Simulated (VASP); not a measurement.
Cs2AgBiBr6, 10 atoms in the cell. It takes space group Fm-3m (No. 225, cubic). Conventional cell: a = 11.232 Å, b = 11.232 Å, c = 11.232 Å, α = 90.00°, β = 90.00°, γ = 90.00°. Cs (site symmetry -43m) has 12 Br at 3.97 Å and 4 Ag at 4.86 Å and 4 Bi at 4.86 Å within 5.2 Å. Ag (site symmetry m-3m) has 6 Br at 2.80 Å within 3.7 Å. Bi (site symmetry m-3m) has 6 Br at 2.81 Å within 3.7 Å. Within 3.7 Å of Br (site symmetry 4mm) lie 1 Ag at 2.80 Å and 1 Bi at 2.81 Å. 

```yaml
Program: VASP 6.6.1
Task: relaxation of the atoms
Functional: PBE
Potentials_or_basis: VASP PAW PBE potentials, release 64 (Cs_sv, Ag, Bi_d, Br)
Cutoff: 520 eV
k_mesh: 5 × 5 × 5
Occupations: fermi-dirac, width 0.02 eV
Spin: no spin polarisation
Dipole_correction: no
Further_INCAR_settings: ALGO = Normal; EDIFF = 1e-07; IBRION = 2; EDIFFG = -0.02; NSW = 80
```

Potentials or basis: VASP PAW PBE potentials, release 64 (Cs_sv, Ag, Bi_d, Br).

The run is started by

```bash
$ cat potpaw_PBE.64/Cs_sv/POTCAR potpaw_PBE.64/Ag/POTCAR potpaw_PBE.64/Bi_d/POTCAR potpaw_PBE.64/Br/POTCAR > POTCAR
$ mpirun -np 2 vasp_std > vasp.out
```

Hardware: 2 MPI ranks on Intel(R) Xeon(R) Platinum 8488C (Sapphire Rapids), on a shared host.

**Question.** Estimate the wall time of this run.

**Answer.** It took 4.5 min on 2 MPI ranks on Intel(R) Xeon(R) Platinum 8488C (Sapphire Rapids) (shared host), peak memory 0.65 GiB a rank. Counts: scf iterations 31, k points 10, ion steps 3.
